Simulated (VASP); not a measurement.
The system is B3Ru.

```
B Ru
1.0
     0.00000    2.56884    2.56884
     2.56884    0.00000    2.56884
     2.56884    2.56884    0.00000
B Ru
3 1
Direct
  0.25000 0.25000 0.25000
  0.75000 0.75000 0.75000
  0.50000 0.50000 0.50000
  0.00000 0.00000 0.00000
```

The cell was generated, and may not be a known phase.

| Item | Value |
| --- | --- |
| Program | VASP 6.6.1 |
| Task | relaxation of cell and atoms |
| Functional | PBE |
| Potentials or basis | VASP PAW PBE potentials, release 64 (B, Ru_pv) |
| Cutoff | 500 eV |
| k mesh | 6 × 6 × 6 |
| Occupations | gaussian, width 0.1 eV |
| Spin | no spin polarisation |

At the start: pressure -4.4 GPa; volume 8.48 Å³/atom.

Q: How do energy, volume and symmetry change on relaxing?

A: Over 3 steps the energy falls by 2.0 meV/atom and the volume is 8.33 Å³/atom (-1.7 %); space group Fm-3m (No. 225, to 0.1 Å) before and after.

The path:
| step | energy change (eV) | largest force (eV/Å) | pressure (GPa) | volume (Å³) |
| --- | --- | --- | --- | --- |
| 1 | 0.0000 | 0.0000 | -4.40 | 33.90 |
| 2 | -0.0006 | 0.0000 | 4.54 | 32.77 |
| 3 | -0.0082 | 0.0000 | 0.00 | 33.32 |

Final structure:
```
B Ru
1.0
     0.00000    2.55404    2.55404
     2.55404    0.00000    2.55404
     2.55404    2.55404    0.00000
B Ru
3 1
Direct
  0.25000 0.25000 0.25000
  0.75000 0.75000 0.75000
  0.50000 0.50000 0.50000
  0.00000 0.00000 0.00000
```

Caveat: an odd number of electrons without spin polarisation forces a metal; a magnetic or distorted state may lie lower.

Cost: the PBE cell relaxation behind this (4 atoms in its input) needed 26 s (wall time) on one MPI rank of Intel Xeon 8259CL. The command was `mpirun -np 1 vasp_std > vasp.out`. The host was shared with other jobs.
